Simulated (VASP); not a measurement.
Here is a VASP 6.6.1 calculation.

Contents of INCAR:

```
SYSTEM = Cu3Sb
PREC     = Accurate       ! precision mode
ENCUT    = 600            ! plane-wave cutoff, eV
EDIFF    = 1E-6           ! SCF threshold, eV
ISMEAR   = -1             ! smearing method
SIGMA    = 0.1            ! smearing width, eV
LREAL    = .FALSE.        ! projectors in reciprocal space
LASPH    = .TRUE.         ! aspherical terms in the spheres
NELM     = 120            ! most SCF steps
ALGO     = Normal         ! electronic algorithm
ISIF     = 2              ! what is computed and relaxed
LWAVE    = .FALSE.        ! write WAVECAR
LCHARG   = .FALSE.        ! write CHGCAR
NBANDS   = 27             ! bands
GGA_COMPAT= .FALSE.
```

The input KPOINTS:

```
Automatic mesh
0
G
  7 7 7
  0 0 0
```

File POSCAR:

```
Cu3Sb
1.0
    3.8166527626      0.0000000000      0.0000000000
    0.0000000000      3.8166527626      0.0000000000
    0.0000000000      0.0000000000      3.8166527626
Sb Cu
1 3
Direct
    0.0000000000      0.0000000000      0.0000000000
    0.0000000000      0.5000000000      0.5000000000
    0.5000000000      0.0000000000      0.5000000000
    0.5000000000      0.5000000000      0.0000000000
```

Potentials or basis: VASP PAW LDA potentials, release 64 (Sb, Cu).

The run is started by

```console
$ cat potpaw_LDA.64/Sb/POTCAR potpaw_LDA.64/Cu/POTCAR > POTCAR
$ mpirun -np 1 vasp_std > vasp.out
```

**Question.** What does it give for the band gap on the k mesh?

**Answer.** Zero (bands 19 and 20 overlap by 2.46 eV).

**Question.** Predict the pressure.

**Answer.** -1.8 GPa.

Caveat: spin-orbit coupling is left out, which moves the levels of the heavy elements.

Run time: the LDA single point behind this (4 atoms in its input) took 32 s (wall time) on one MPI rank of AMD EPYC (Zen 3). The host was shared, so the time is rough.
